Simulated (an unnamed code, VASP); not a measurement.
**In3B2H3 in VASP and in the unnamed code**

```
In B H
1.0
     5.29763    0.00000    0.00000
    -2.64881    4.58788    0.00000
     0.00000    0.00000    6.98473
In B H
3 2 3
Direct
  0.00000 0.00000 0.50000
  0.33333 0.66667 0.50000
  0.66667 0.33333 0.50000
  0.00000 0.00000 0.18523
  0.00000 0.00000 0.81477
  0.33333 0.66667 0.00000
  0.66667 0.33333 0.00000
  0.00000 0.00000 0.00000
```

Alike in both runs: functional PBE; k mesh 3 × 3 × 2; occupations gaussian, width 0.15 eV; no spin polarisation.

The unnamed code relaxed the structure, and its values are those at the end. VASP's run is a single point on that final structure, the one shown.

|  | VASP | unnamed code |
| --- | --- | --- |
| version | VASP 6.6.1 | unnamed code |
| potentials or method | VASP PAW PBE potentials, release 64 (In_d, B, H) | scalar-relativistic, plane waves, PAW |
| plane-wave cutoff (eV) | 500 | 420 |
| valence electrons in the cell | 48 | 48 |

|  | VASP | unnamed code | unnamed code less VASP |
| --- | --- | --- | --- |
| gap on the k mesh at the Fermi level (eV) | none | none | - |
| pressure (GPa) | -0.1 | 0.0 | +0.06 |
| rms of the force components (eV/Å) | 0.000 | 0.004 | +0.0044 |

A gap of «none» marks a metal or a gap that the smearing closes. With one functional, cell and mesh, what is left measures potentials, basis and numerics.

The k mesh is coarse, so the values compare programs but aren't converged.

Time and hardware:

- unnamed code: 39 s of wall time on 1 thread of an Intel Xeon at 2.7 GHz, started by `dft run input.yaml --threads 1 --pin off --max-ram 2560MiB --backend cpu --events-out ev --progress --plain --runs-dir out`.

Each run was timed once on a host shared with other jobs, which can slow it. The unnamed code's time covers its whole relaxation, of 13 steps. The unnamed code was a development build. These times show the scale of the cost.
